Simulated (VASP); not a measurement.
# Si2Mo5 (F-43m) in VASP: single point with PBE

Aim: the single point of Si2Mo5 with PBE.

Program: VASP 6.6.1. These are calculated values, not measurements. Logs are shortened: lines on timing, memory, paths and dates and some standing lists are left out, and cuts for length are marked.

## (1) The cell of the first run

It takes space group F-43m (No. 216, cubic). The conventional cell has a = 8.588 Å, b = 8.588 Å, c = 8.588 Å, α = 90.00°, β = 90.00°, γ = 90.00°. Within 4.8 Å of Si (site symmetry -43m) lie 16 Mo at 3.64 to 3.72 Å and 4 Si at 3.72 Å. Si (site symmetry -43m) has 4 Mo at 2.24 Å within 3.0 Å. Mo (site symmetry -43m) has 12 Mo at 3.51 Å and 10 Si at 3.72 to 4.29 Å within 4.6 Å. Mo (site symmetry 3m) has 1 Si at 2.24 Å and 3 Mo at 2.42 Å within 3.0 Å.

The cell was generated, and may not be a known phase.

## (2) Single point, PBE

Input file INCAR:

```
  ALGO = Normal
  EDIFF = 1E-6
  ENCUT = 500
  GGA = PE
  GGA_COMPAT = False
  ISIF = 2
  ISMEAR = 0
  LASPH = True
  LCHARG = False
  LREAL = False
  LWAVE = False
  NBANDS = 48
  NELM = 120
  PREC = Accurate
  SIGMA = 0.2
```

Input file KPOINTS:

```
k-points
0
Gamma
  4 4 4
```

Input file POSCAR:

```
Si2Mo5
1.0
    0.0000000000      4.2938275162      4.2938275162
    4.2938275162      0.0000000000      4.2938275162
    4.2938275162      4.2938275162      0.0000000000
Si Mo
2 5
Direct
    0.0000000000      0.0000000000      0.0000000000
    0.7500000000      0.7500000000      0.7500000000
    0.2500000000      0.2500000000      0.2500000000
    0.5996494170      0.5996494170      0.5996494170
    0.5996494170      0.5996494170      0.2010517489
    0.5996494170      0.2010517489      0.5996494170
    0.2010517489      0.5996494170      0.5996494170
```

Potentials or basis: VASP PAW PBE potentials, release 64 (Si, Mo_sv).

Launch:

```bash
cat potpaw_PBE.64/Si/POTCAR potpaw_PBE.64/Mo_sv/POTCAR > POTCAR
mpirun -np 1 vasp_std > vasp.out
```

OUTCAR:

```text
EDIFF = 1E-6
   ENCUT = 500
   GGA = PE
   ISIF = 2
   ISMEAR = 0
   LASPH = True
   LREAL = False
   NELM = 120
   PREC = Accurate

 ion  position               nearest neighbor table
   1  0.000  0.000  0.000-
   2  0.750  0.750  0.750-   5 2.24   6 2.24   7 2.24   4 2.24
   3  0.250  0.250  0.250-
   4  0.600  0.600  0.600-   2 2.24   5 2.42   6 2.42   7 2.42
   5  0.600  0.600  0.201-   2 2.24   4 2.42   6 2.42   7 2.42
   6  0.600  0.201  0.600-   2 2.24   4 2.42   5 2.42   7 2.42
   7  0.201  0.600  0.600-   2 2.24   4 2.42   5 2.42   6 2.42

  LATTYP: Found a face centered cubic cell.
 ALAT       =     8.5876550324

  Lattice vectors:

 A1 = (   0.0000000000,   4.2938275162,   4.2938275162)
 A2 = (   4.2938275162,   0.0000000000,   4.2938275162)
 A3 = (   4.2938275162,   4.2938275162,   0.0000000000)

Analysis of symmetry for initial positions (statically):
=====================================================================
 Subroutine PRICEL returns:
 Original cell was already a primitive cell.

 Routine SETGRP: Setting up the symmetry group for a
 face centered cubic supercell.

 Subroutine GETGRP returns: Found 24 space group operations
 (whereof 24 operations were pure point group operations)
 out of a pool of 48 trial point group operations.

The static configuration has the point symmetry T_d .

Analysis of symmetry for dynamics (positions and initial velocities):
=====================================================================
 Subroutine PRICEL returns:
 Original cell was already a primitive cell.

 Routine SETGRP: Setting up the symmetry group for a
 face centered cubic supercell.

 Subroutine GETGRP returns: Found 24 space group operations
 (whereof 24 operations were pure point group operations)
 out of a pool of 48 trial point group operations.

The dynamic configuration has the point symmetry T_d .

 Subroutine INISYM returns: Found 24 space group operations
 (whereof 24 operations are pure point group operations),
 and found     1 'primitive' translations

----------------------------------------------------------------------------------------

                                     Primitive cell

  volume of cell :     158.3302

  direct lattice vectors                    reciprocal lattice vectors
     0.000000000  4.293827516  4.293827516    -0.116446224  0.116446224  0.116446224
     4.293827516  0.000000000  4.293827516     0.116446224 -0.116446224  0.116446224
     4.293827516  4.293827516  0.000000000     0.116446224  0.116446224 -0.116446224

  length of vectors
     6.072389108  6.072389108  6.072389108     0.201690776  0.201690776  0.201690776

  position of ions in fractional coordinates (direct lattice)
     0.000000000  0.000000000  0.000000000
     0.750000000  0.750000000  0.750000000
     0.250000000  0.250000000  0.250000000
     0.599649417  0.599649417  0.599649417
     0.599649417  0.599649417  0.201051749
     0.599649417  0.201051749  0.599649417
     0.201051749  0.599649417  0.599649417

  ion indices of the primitive-cell ions
   primitive index   ion index
                 1           1
                 2           2
                 3           3
                 4           4
                 5           5
                 6           6
                 7           7

----------------------------------------------------------------------------------------

 KPOINTS: k-points

Automatic generation of k-mesh.
 Grid dimensions read from file:
 generate k-points for:    4    4    4

 Generating k-lattice:

  Cartesian coordinates                     Fractional coordinates (reciprocal lattice)
    -0.029111556  0.029111556  0.029111556     0.250000000  0.000000000  0.000000000
     0.029111556 -0.029111556  0.029111556     0.000000000  0.250000000  0.000000000
     0.029111556  0.029111556 -0.029111556     0.000000000  0.000000000  0.250000000

  Length of vectors
     0.050422694  0.050422694  0.050422694

  Shift w.r.t. Gamma in fractional coordinates (k-lattice)
     0.000000000  0.000000000  0.000000000

 Subroutine IBZKPT returns following result:
 ===========================================

 Found      8 irreducible k-points:

 Following reciprocal coordinates:
            Coordinates               Weight
  0.000000  0.000000  0.000000      1.000000
  0.250000  0.000000  0.000000      8.000000
  0.500000  0.000000  0.000000      4.000000
  0.250000  0.250000  0.000000      6.000000
  0.500000  0.250000  0.000000     24.000000
 -0.250000  0.250000  0.000000     12.000000
  0.500000  0.500000  0.000000      3.000000
 -0.250000  0.500000  0.250000      6.000000
   k-points           NKPTS =      8   k-points in BZ     NKDIM =      8   number of bands    NBANDS=     48
   number of dos      NEDOS =    301   number of ions     NIONS =      7
   total plane-waves  NPLWV = 110592
   dimension x,y,z NGX =    48 NGY =   48 NGZ =   48
   dimension x,y,z NGXF=    96 NGYF=   96 NGZF=   96
   ions per type =               2   5
   NGX,Y,Z   is equivalent  to a cutoff of  13.14, 13.14, 13.14 a.u.
   NGXF,Y,Z  is equivalent  to a cutoff of  26.28, 26.28, 26.28 a.u.
 SYSTEM =  unknown system
   PREC   = accura    normal or accurate (medium, high low for compatibility)
   ISTART =      0    job   : 0-new  1-cont  2-samecut
   ICHARG =      2    charge: 1-file 2-atom 10-const
   ISPIN  =      1    spin polarized calculation?
   LNONCOLLINEAR =      F non collinear calculations
   LSORBIT =      F    spin-orbit coupling
   LASPH  =      T    aspherical Exc in radial PAW
   ENCUT  =  500.0 eV  36.75 Ry    6.06 a.u.  11.07 11.07 11.07*2*pi/ulx,y,z
   NELM   =    120;   NELMIN=  2; NELMDL= -5     # of ELM steps
   EDIFF  = 0.1E-05   stopping-criterion for ELM
   LREAL  =      F    real-space projection
   EDIFFG = 0.1E-04   stopping-criterion for IOM
   NSW    =      0    number of steps for IOM
   IBRION =     -1    ionic relax: 0-MD 1-quasi-New 2-CG
   NFREE  =      0    steps in history (QN), initial steepest desc. (CG)
   ISIF   =      2    stress and relaxation
   ISYM   =      2    0-nonsym 1-usesym 2-fastsym
   POTIM  = 0.5000    time-step for ionic-motion
   TEBEG  =    0.0;   TEEND  =   0.0 temperature during run
   PSTRESS=    0.0 pullay stress
   NELECT =      78.0000    total number of electrons
   NUPDOWN=      -1.0000    fix difference up-down
   EMIN   =  10.00;   EMAX   =-10.00  energy-range for DOS
   EFERMI =   0.00;   METHOD = LEGACY
   ISMEAR =     0;   SIGMA  =   0.20  broadening in eV -4-tet -1-fermi 0-gaus
   EFERMI_NEDOS =   21; number of points for ismear=-14 and -15
   IALGO  =     38    algorithm
   IMIX   =      4    mixing-type and parameters
     AMIX     =   0.40;   BMIX     =  1.00
     AMIX_MAG =   1.60;   BMIX_MAG =  1.00
  volume/ion in A,a.u.               =      22.62       152.64
  Fermi-wavevector in a.u.,A,eV,Ry     =   1.292960  2.443340 22.745481  1.671746
  Thomas-Fermi vector in A             =   2.424635
   LORBIT       =      0    0 simple, 1 ext, 2 COOP (PROOUT), +10 PAW based schemes
   GGA     = PE    functional components
   LHFCALC =     F    Hartree Fock is set to
   AEXX    =    0.0000 exact exchange contribution
   IVDW    =     0    specifies the selected vdW correction
   LEPSILON=     F    determine dielectric tensor
   LRPA    =     F    only Hartree local field effects (RPA)
 non-spin polarized calculation
 Gauss-broadening in eV      SIGMA  =   0.20
  energy-cutoff  :      500.00
  volume of cell :      158.33
 maximum number of plane-waves:      4044
 NGX is ok and might be reduce to    48

 number of electron      78.0000004 magnetization

 Free energy of the ion-electron system (eV)
  ---------------------------------------------------
  ext. energy  EPLUGINS =         0.00000000
  ---------------------------------------------------
  free energy    TOTEN  =       -51.51477361 eV

  energy without entropy =      -51.31733203  energy(sigma->0) =      -51.41605282

 E-fermi :   6.5900     XC(G=0): -10.5501

 val. band max:        6.5756793801   @ k =  -0.2500   0.2500   0.0000
 cond. band min:       6.6433017032   @ k =   0.5000   0.5000   0.0000
 fundamental gap:      0.0676223230
 Fermi energy:         6.5900370450

 k-point     1 :       0.0000    0.0000    0.0000
  band No.  band energies     occupation
      1     -54.6811      2.00000
      2     -54.5032      2.00000
      3     -54.0837      2.00000
      4     -54.0837      2.00000
      5     -54.0837      2.00000
      6     -29.8660      2.00000
[... 40 lines left out ...]
     47       8.0254      0.00000
     48       8.0254      0.00000

 k-point     2 :       0.2500    0.0000    0.0000
  band No.  band energies     occupation
      1     -54.6810      2.00000
      2     -54.5022      2.00000
      3     -54.0849      2.00000
      4     -54.0837      2.00000
      5     -54.0837      2.00000
      6     -29.8492      2.00000
[... 40 lines left out ...]
     47       8.0797      0.00000
     48       8.0797      0.00000

 k-point     3 :       0.5000    0.0000    0.0000
  band No.  band energies     occupation
      1     -54.6809      2.00000
      2     -54.5012      2.00000
      3     -54.0861      2.00000
      4     -54.0837      2.00000
      5     -54.0837      2.00000
      6     -29.8320      2.00000
[... 40 lines left out ...]
     47       8.0530      0.00000
     48       8.5712      0.00000

 k-point     4 :       0.2500    0.2500    0.0000
  band No.  band energies     occupation
      1     -54.6810      2.00000
      2     -54.5019      2.00000
      3     -54.0853      2.00000
      4     -54.0837      2.00000
      5     -54.0837      2.00000
      6     -29.8434      2.00000
[... 40 lines left out ...]
     47       8.1383      0.00000
     48       8.7987      0.00000

 k-point     5 :       0.5000    0.2500    0.0000
  band No.  band energies     occupation
      1     -54.6809      2.00000
      2     -54.5009      2.00000
      3     -54.0865      2.00000
      4     -54.0837      2.00000
      5     -54.0837      2.00000
      6     -29.8261      2.00000
[... 40 lines left out ...]
     47       8.1319      0.00000
     48       8.3991      0.00000

 k-point     6 :      -0.2500    0.2500    0.0000
  band No.  band energies     occupation
      1     -54.6809      2.00000
      2     -54.5012      2.00000
      3     -54.0861      2.00000
      4     -54.0837      2.00000
      5     -54.0837      2.00000
      6     -29.8319      2.00000
[... 40 lines left out ...]
     47       8.3142      0.00000
     48       8.4710      0.00000

 k-point     7 :       0.5000    0.5000    0.0000
  band No.  band energies     occupation
      1     -54.6809      2.00000
      2     -54.5005      2.00000
      3     -54.0869      2.00000
      4     -54.0837      2.00000
      5     -54.0837      2.00000
      6     -29.8202      2.00000
[... 40 lines left out ...]
     47       7.7768      0.00000
     48       8.5505      0.00000

 k-point     8 :      -0.2500    0.5000    0.2500
  band No.  band energies     occupation
      1     -54.6808      2.00000
      2     -54.5005      2.00000
      3     -54.0869      2.00000
      4     -54.0837      2.00000
      5     -54.0837      2.00000
      6     -29.8201      2.00000
[... 40 lines left out ...]
     47       8.0705      0.00000
     48       8.3821      0.00000

------------------------ aborting loop because EDIFF is reached ----------------------------------------

  FORCE on cell =-STRESS in cart. coord.  units (eV):
  Direction    XX          YY          ZZ          XY          YZ          ZX
  --------------------------------------------------------------------------------------
  -------------------------------------------------------------------------------------
  Total       -0.1457459     -0.1457459     -0.1457459      0.0000000      0.0000000      0.0000000
  in kB       -1.4748335     -1.4748335     -1.4748335      0.0000000      0.0000000      0.0000000
  external PRESSURE =      -1.4748335 kB  Pullay stress =       0.0000000 kB

 VOLUME and BASIS-vectors are now :
 -----------------------------------------------------------------------------
  energy-cutoff  :      500.00
  volume of cell :      158.33
      direct lattice vectors                 reciprocal lattice vectors
     0.000000000  4.293827516  4.293827516    -0.116446224  0.116446224  0.116446224
     4.293827516  0.000000000  4.293827516     0.116446224 -0.116446224  0.116446224
     4.293827516  4.293827516  0.000000000     0.116446224  0.116446224 -0.116446224

 POSITION                                       TOTAL-FORCE (eV/Angst)
 -----------------------------------------------------------------------------------
      0.00000      0.00000      0.00000         0.000000      0.000000      0.000000
      6.44074      6.44074      6.44074         0.000000      0.000000      0.000000
      2.14691      2.14691      2.14691         0.000000      0.000000      0.000000
      5.14958      5.14958      5.14958         0.062375      0.062375      0.062375
      3.43807      3.43807      5.14958        -0.062375     -0.062375      0.062375
      3.43807      5.14958      3.43807        -0.062375      0.062375     -0.062375
      5.14958      3.43807      3.43807         0.062375     -0.062375     -0.062375
 -----------------------------------------------------------------------------------
    total drift:                                0.000001      0.000001      0.000001

  FREE ENERGIE OF THE ION-ELECTRON SYSTEM (eV)
  ---------------------------------------------------
  free  energy   TOTEN  =       -51.5147736084 eV

  energy  without entropy=      -51.3173320345  energy(sigma->0) =      -51.41605282
```

Wall time 2.9 min (1 thread of Intel Xeon 8481C, shared host); peak memory 0.32 GiB.

What came out:

```yaml
Free_energy: -51.5148 eV
Pressure: -0.1 GPa
Largest_force: 0.108 eV/Å
Band_gap_on_the_k_mesh: zero (bands 39 and 40 overlap by 0.63 eV)
```

Forces on the atoms (eV/Å):
```
Si   0.000  0.000  0.000
Si   0.000  0.000  0.000
Mo   0.000  0.000  0.000
Mo   0.062  0.062  0.062
Mo  -0.062 -0.062  0.062
Mo  -0.062  0.062 -0.062
Mo   0.062 -0.062 -0.062
```

The gap in the log of VASP goes by the Fermi energy; the results here count the filled bands.